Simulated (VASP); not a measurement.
Wanted: the native input for a VASP 6.6.1 run.

* Task: single point
* Functional: r2SCAN
* Potentials or basis: VASP PAW PBE potentials, release 64 (Pb_d, Se)
* Cutoff: 520 eV
* k mesh: 6 × 6 × 3
* Occupations: fermi-dirac, width 0.05 eV
* Spin: no spin polarisation
* Dipole correction: no
* Further INCAR settings: ALGO = Normal; EDIFF = 1e-07; NBANDS = 28

PbSe, a slab with vacuum:

```
Pb Se
1.0
     4.38526    0.00000    0.00000
    -0.01024    4.38525    0.00000
    -2.18751   -2.19262   11.92025
Pb Se
2 2
Direct
  0.80684 0.80730 0.61844
  0.18545 0.19981 0.38238
  0.28733 0.32315 0.62319
  0.68427 0.69990 0.37796
```

These files were run (other wordings do the same):

POSCAR

```
PbSe
1.0
    4.3852589327      0.0000000000      0.0000000000
   -0.0102418205      4.3852469728      0.0000000000
   -2.1875085560     -2.1926234864     11.9202542980
Pb Se
2 2
Direct
    0.8068400000      0.8073040000      0.6184430000
    0.1854540000      0.1998100000      0.3823760000
    0.2873320000      0.3231460000      0.6231940000
    0.6842660000      0.6998950000      0.3779650000
```

INCAR.step1

```
SYSTEM = PbSe
ALGO = Normal
EDIFF = 1E-4
ENCUT = 520
GGA = PE
ISMEAR = -1
LASPH = .True.
LCHARG = .False.
LREAL = .False.
LWAVE = .True.
NBANDS = 28
NELM = 100
PREC = Accurate
SIGMA = 0.05
```

INCAR.step2

```
SYSTEM = PbSe
ALGO = Normal
EDIFF = 1E-7
ENCUT = 520
ISIF = 2
ISMEAR = -1
ISTART = 1
LASPH = .True.
LCHARG = .False.
LMIXTAU = .True.
LREAL = .False.
LWAVE = .False.
METAGGA = R2SCAN
NBANDS = 28
NELM = 100
PREC = Accurate
SIGMA = 0.05
```

KPOINTS

```
k-points
0
Gamma
  6 6 3
  0 0 0
```

Potentials or basis: VASP PAW PBE potentials, release 64 (Pb_d, Se).

Run with:

```sh
$ cat potpaw_PBE.64/Pb_d/POTCAR potpaw_PBE.64/Se/POTCAR > POTCAR
$ cp INCAR.step1 INCAR
$ mpirun -np 1 vasp_std > vasp.out
$ cp INCAR.step2 INCAR
$ mpirun -np 1 vasp_std > vasp.out
```

It gave:

```
Largest force          : 0.312 eV/Å
Band gap on the k mesh : 1.87 eV
```

Caveat: there is no dipole correction, which matters where the two faces differ; the PAW data sets were made with another functional, which shifts forces and pressure a little; spin-orbit coupling is left out, which moves the levels of the heavy elements.

It took 62 min on 1 thread of Intel Xeon 8259CL, on a shared host, peak memory 0.57 GiB.
